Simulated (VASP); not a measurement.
The system is LiCa.

```xyz
2
Lattice="3.4598 0.0000 0.0000 0.0000 3.4598 0.0000 0.0000 0.0000 3.4598" Properties=species:S:1:pos:R:3 pbc="T T T"
Li    0.0000    0.0000    0.0000
Ca    1.7299    1.7299    1.7299
```

| Item | Value |
| --- | --- |
| Program | VASP 6.6.1 |
| Task | relaxation of cell and atoms |
| Functional | PBE |
| Potentials or basis | VASP PAW PBE potentials, release 64 (Li_sv, Ca_sv) |
| Cutoff | 600 eV |
| k mesh | 6 × 6 × 6 |
| Occupations | gaussian, width 0.1 eV |
| Spin | no spin polarisation |

At the start: pressure 13.4 GPa; volume 20.71 Å³/atom.

Task: How do energy, volume and symmetry change on relaxing?

Result: Over 4 steps the energy falls by 318.8 meV/atom and the volume is 30.66 Å³/atom (+48.1 %); space group Pm-3m (No. 221, to 0.1 Å) before and after.

Step by step:
| step | energy change (eV) | largest force (eV/Å) | pressure (GPa) | volume (Å³) |
| --- | --- | --- | --- | --- |
| 1 | 0.0000 | 0.0000 | 13.39 | 41.42 |
| 2 | -0.5475 | 0.0000 | 3.62 | 52.68 |
| 3 | -0.6332 | 0.0000 | 0.71 | 59.34 |
| 4 | -0.6377 | 0.0000 | 0.00 | 61.32 |

Final structure:
```
CELL_PARAMETERS angstrom
3.94332 0.00000 0.00000
0.00000 3.94332 0.00000
0.00000 0.00000 3.94332
ATOMIC_POSITIONS crystal
Li 0.00000 0.00000 0.00000
Ca 0.50000 0.50000 0.50000
```

Caveat: the cutoff is under 1.25 times the usual one of these potentials, so pressure, stress and relaxed cells hold a basis-set (Pulay) error; the volume moved by over 15 % at a fixed basis, so the end points are rough.

The PBE cell relaxation behind this (2 atoms in its input) took 34 s on one MPI rank of Intel Xeon 8481C. The command was `mpirun -np 1 vasp_std > vasp.out`. The host was shared, so the time is rough.
